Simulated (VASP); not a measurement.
# ZrB2 (P6/mmm) in VASP: notebook

Runs on ZrB2. Level: revPBE. Tasks: relaxation of shape and atoms at fixed volume.

All numbers are computed with VASP 6.6.1; they aren't measurements. Logs are shortened: lines on timing, memory, paths and dates and some standing lists are left out, and cuts for length are marked.

### Step 1. The cell of the first run

Symmetry: P6/mmm, No. 191, hexagonal system. Conventional cell: a = 3.163 Å, b = 3.163 Å, c = 3.524 Å, α = 90.00°, β = 90.00°, γ = 120.00°. Within 3.3 Å of Zr (site symmetry 6/mmm) lie 12 B at 2.54 Å and 6 Zr at 3.16 Å. Within 2.4 Å of B (site symmetry -6m2) lie 3 B at 1.83 Å.

### Step 2. Relaxation of shape and atoms at fixed volume, revPBE

INCAR reads:

```
SYSTEM = ZrB2
PREC     = Accurate       ! precision mode
ENCUT    = 600            ! plane-wave cutoff, eV
EDIFF    = 1E-6           ! SCF threshold, eV
ISMEAR   = 0              ! smearing method
SIGMA    = 0.05           ! smearing width, eV
LREAL    = .False.        ! projectors in reciprocal space
LASPH    = .True.         ! aspherical terms in the spheres
NELM     = 100            ! most SCF steps
ALGO     = Normal         ! electronic algorithm
ISIF     = 4              ! what is computed and relaxed
LWAVE    = .False.        ! write WAVECAR
LCHARG   = .False.        ! write CHGCAR
GGA      = RE             ! functional
IBRION   = 2              ! ionic algorithm
NSW      = 60             ! ionic steps
EDIFFG   = -0.02          ! ionic threshold
```

KPOINTS reads:

```
Automatic mesh
0
Gamma
  8 8 8
  0 0 0
```

POSCAR reads:

```
ZrB2
1.0
    3.1632195451      0.0000000000      0.0000000000
   -1.5816097725      2.7394284838      0.0000000000
    0.0000000000      0.0000000000      3.5239748476
Zr B
1 2
Direct
    0.0000000000      0.0000000000      0.0000000000
    0.3333333333      0.6666666667      0.5000000000
    0.6666666667      0.3333333333      0.5000000000
```

Potentials or basis: VASP PAW PBE potentials, release 64 (Zr_sv, B).

The run is started by

```bash
> cat potpaw_PBE.64/Zr_sv/POTCAR potpaw_PBE.64/B/POTCAR > POTCAR
> mpirun -np 1 vasp_std > vasp.out
```

OUTCAR:

```text
SYSTEM = ZrB2
   PREC = Accurate
   ENCUT = 600
   EDIFF = 1E-6
   ISMEAR = 0
   LREAL = .False.
   LASPH = .True.
   NELM = 100
   ISIF = 4
   GGA = RE
   IBRION = 2
   NSW = 60
   EDIFFG = -0.02

 ion  position               nearest neighbor table
   1  0.000  0.000  0.000-   2 2.54   3 2.54   2 2.54   3 2.54   2 2.54   2 2.54   3 2.54   3 2.54
                             3 2.54   3 2.54   2 2.54   2 2.54
   2  0.333  0.667  0.500-   3 1.83   3 1.83   3 1.83   1 2.54   1 2.54   1 2.54   1 2.54   1 2.54
                             1 2.54
   3  0.667  0.333  0.500-   2 1.83   2 1.83   2 1.83   1 2.54   1 2.54   1 2.54   1 2.54   1 2.54
                             1 2.54

  LATTYP: Found a hexagonal cell.
 ALAT       =     3.1632195451
 C/A-ratio  =     1.1140468745

  Lattice vectors:

 A1 = (   3.1632195451,   0.0000000000,   0.0000000000)
 A2 = (  -1.5816097725,   2.7394284838,   0.0000000000)
 A3 = (   0.0000000000,   0.0000000000,   3.5239748476)

Analysis of symmetry for initial positions (statically):
=====================================================================
 Subroutine PRICEL returns:
 Original cell was already a primitive cell.

 Routine SETGRP: Setting up the symmetry group for a
 hexagonal supercell.

 Subroutine GETGRP returns: Found 24 space group operations
 (whereof 24 operations were pure point group operations)
 out of a pool of 24 trial point group operations.

The static configuration has the point symmetry D_6h.

Analysis of symmetry for dynamics (positions and initial velocities):
=====================================================================
 Subroutine PRICEL returns:
 Original cell was already a primitive cell.

 Routine SETGRP: Setting up the symmetry group for a
 hexagonal supercell.

 Subroutine GETGRP returns: Found 24 space group operations
 (whereof 24 operations were pure point group operations)
 out of a pool of 24 trial point group operations.

The dynamic configuration has the point symmetry D_6h.

 Subroutine INISYM returns: Found 24 space group operations
 (whereof 24 operations are pure point group operations),
 and found     1 'primitive' translations

----------------------------------------------------------------------------------------

                                     Primitive cell

  volume of cell :      30.5367

[... 102 lines left out ...]
   NUPDOWN=      -1.0000    fix difference up-down
   EMIN   =  10.00;   EMAX   =-10.00  energy-range for DOS
   EFERMI =   0.00;   METHOD = LEGACY
   ISMEAR =     0;   SIGMA  =   0.05  broadening in eV -4-tet -1-fermi 0-gaus
   EFERMI_NEDOS =   21; number of points for ismear=-14 and -15
   IALGO  =     38    algorithm
   IMIX   =      4    mixing-type and parameters
     AMIX     =   0.40;   BMIX     =  1.00
     AMIX_MAG =   1.60;   BMIX_MAG =  1.00
  volume/ion in A,a.u.               =      10.18        68.69
  Fermi-wavevector in a.u.,A,eV,Ry     =   1.372645  2.593923 25.635483  1.884155
  Thomas-Fermi vector in A             =   2.498234
   LORBIT       =      0    0 simple, 1 ext, 2 COOP (PROOUT), +10 PAW based schemes
   GGA     = RE    functional components
   LHFCALC =     F    Hartree Fock is set to
   AEXX    =    0.0000 exact exchange contribution
   IVDW    =     0    specifies the selected vdW correction
   LEPSILON=     F    determine dielectric tensor
   LRPA    =     F    only Hartree local field effects (RPA)
 conjugate gradient relaxation of ions
 non-spin polarized calculation
 Gauss-broadening in eV      SIGMA  =   0.05
  energy-cutoff  :      600.00
  volume of cell :       30.54
 maximum number of plane-waves:      1040
 NGX is ok and might be reduce to    28
   NGX = 13   NGY = 13   NGZ = 15

 number of electron      18.0000000 magnetization

 Free energy of the ion-electron system (eV)
  ---------------------------------------------------
  ext. energy  EPLUGINS =         0.00000000
  ---------------------------------------------------
  free energy    TOTEN  =       -24.10853791 eV

  energy without entropy =      -24.10786840  energy(sigma->0) =      -24.10820316

 E-fermi :  10.6124     XC(G=0): -12.4451

 val. band max:       10.5197688510   @ k =   0.1250   0.0000   0.3750
 cond. band min:      10.6194863082   @ k =   0.1250   0.1250   0.2500
 fundamental gap:      0.0997174572
 Fermi energy:        10.6124432236

 k-point     1 :       0.0000    0.0000    0.0000
  band No.  band energies     occupation
      1     -37.9485      2.00000
      2     -16.1451      2.00000
      3     -15.5736      2.00000
      4     -15.5736      2.00000
      5      -2.1357      2.00000
      6       8.0278      2.00000
      7       8.0278      2.00000
      8       8.0779      2.00000
      9       8.3225      2.00000
     10      14.1036      0.00000
     11      14.1036      0.00000
     12      14.9052      0.00000
     13      14.9052      0.00000
[... 354 lines left out ...]
  band No.  band energies     occupation
      1     -37.8375      2.00000
      2     -16.3680      2.00000
      3     -16.1515      2.00000
      4     -15.7412      2.00000
      5       0.5051      2.00000
      6       3.5458      2.00000
      7       6.9093      2.00000
      8       7.3038      2.00000
      9       8.1837      2.00000
     10      12.3414      0.00000
     11      14.0931      0.00000
     12      15.7917      0.00000
     13      15.8572      0.00000

 [... further k-points ...]

------------------------ aborting loop because EDIFF is reached ----------------------------------------

  FORCE on cell =-STRESS in cart. coord.  units (eV):
  Direction    XX          YY          ZZ          XY          YZ          ZX
  --------------------------------------------------------------------------------------
  -------------------------------------------------------------------------------------
  Total        1.0195778      1.0195778      0.9599582      0.0000000     -0.0000000      0.0000000
  in kB       53.4944675     53.4944675     50.3663893      0.0000000     -0.0000000      0.0000000
  external PRESSURE =      52.4517747 kB  Pullay stress =       0.0000000 kB

 VOLUME and BASIS-vectors are now :
 -----------------------------------------------------------------------------
  energy-cutoff  :      600.00
  volume of cell :       30.54
      direct lattice vectors                 reciprocal lattice vectors
     3.163219545  0.000000000  0.000000000     0.316133606  0.182519822  0.000000000
    -1.581609773  2.739428484  0.000000000     0.000000000  0.365039645  0.000000000
     0.000000000  0.000000000  3.523974848     0.000000000  0.000000000  0.283770470

 POSITION                                       TOTAL-FORCE (eV/Angst)
 -----------------------------------------------------------------------------------
      0.00000      0.00000      0.00000         0.000000      0.000000     -0.000000
     -0.00000      1.82629      1.76199        -0.000000      0.000000     -0.000000
      1.58161      0.91314      1.76199         0.000000     -0.000000      0.000000
 -----------------------------------------------------------------------------------
    total drift:                               -0.000000      0.000000      0.000000

  FREE ENERGIE OF THE ION-ELECTRON SYSTEM (eV)
  ---------------------------------------------------
  free  energy   TOTEN  =       -24.1085379122 eV

  energy  without entropy=      -24.1078684037  energy(sigma->0) =      -24.10820316

 reached required accuracy - stopping structural energy minimisation
```

OSZICAR:

```text
N       E                     dE             d eps       ncg     rms          rms(c)
DAV:   1     0.122756654796E+03    0.12276E+03   -0.10876E+04  1300   0.155E+03
DAV:   2    -0.200723188916E+02   -0.14283E+03   -0.13746E+03  1518   0.353E+02
DAV:   3    -0.265252441950E+02   -0.64529E+01   -0.63680E+01  2044   0.657E+01
DAV:   4    -0.266991163638E+02   -0.17387E+00   -0.17378E+00  1672   0.968E+00
DAV:   5    -0.267052041090E+02   -0.60877E-02   -0.60876E-02  2018   0.121E+00    0.217E+01
DAV:   6    -0.241410659885E+02    0.25641E+01   -0.74081E+00  1578   0.196E+01    0.879E+00
DAV:   7    -0.241090862114E+02    0.31980E-01   -0.85618E-01  1967   0.617E+00    0.305E+00
DAV:   8    -0.241106452871E+02   -0.15591E-02   -0.85953E-02  1574   0.278E+00    0.774E-01
DAV:   9    -0.241085433604E+02    0.21019E-02   -0.13582E-02  1665   0.988E-01    0.141E-01
DAV:  10    -0.241085221131E+02    0.21247E-04   -0.72666E-04  1717   0.257E-01    0.393E-02
DAV:  11    -0.241085374735E+02   -0.15360E-04   -0.27638E-05  1740   0.648E-02    0.126E-02
DAV:  12    -0.241085379122E+02   -0.43867E-06   -0.16358E-06  1180   0.151E-02
   1 F= -.24108538E+02 E0= -.24108203E+02  d E =-.241085E+02
```

It took 41 s on 1 thread of Intel Xeon 8259CL, shared host; peak memory 0.17 GiB.

What came out:

| Property | Result |
| --- | --- |
| Free energy | -24.1085 eV |
| Pressure after relaxing | 5.2 GPa |
| Band gap on the k mesh | zero (bands 9 and 10 overlap by 0.62 eV) |

Stress tensor (GPa, compression positive):
```
5.35 0.00 0.00
0.00 5.35 0.00
0.00 0.00 5.04
```

Final structure:
```
Zr B
1.0
     3.16322    0.00000    0.00000
    -1.58161    2.73943    0.00000
     0.00000    0.00000    3.52397
Zr B
1 2
Direct
  0.00000 0.00000 0.00000
  0.33333 0.66667 0.50000
  0.66667 0.33333 0.50000
```

Caveat: the PAW data sets were made with another functional, which shifts forces and pressure a little.

(Part 1 of 2 ends here.)

The gap in the log of VASP goes by the Fermi energy; the results here count the filled bands.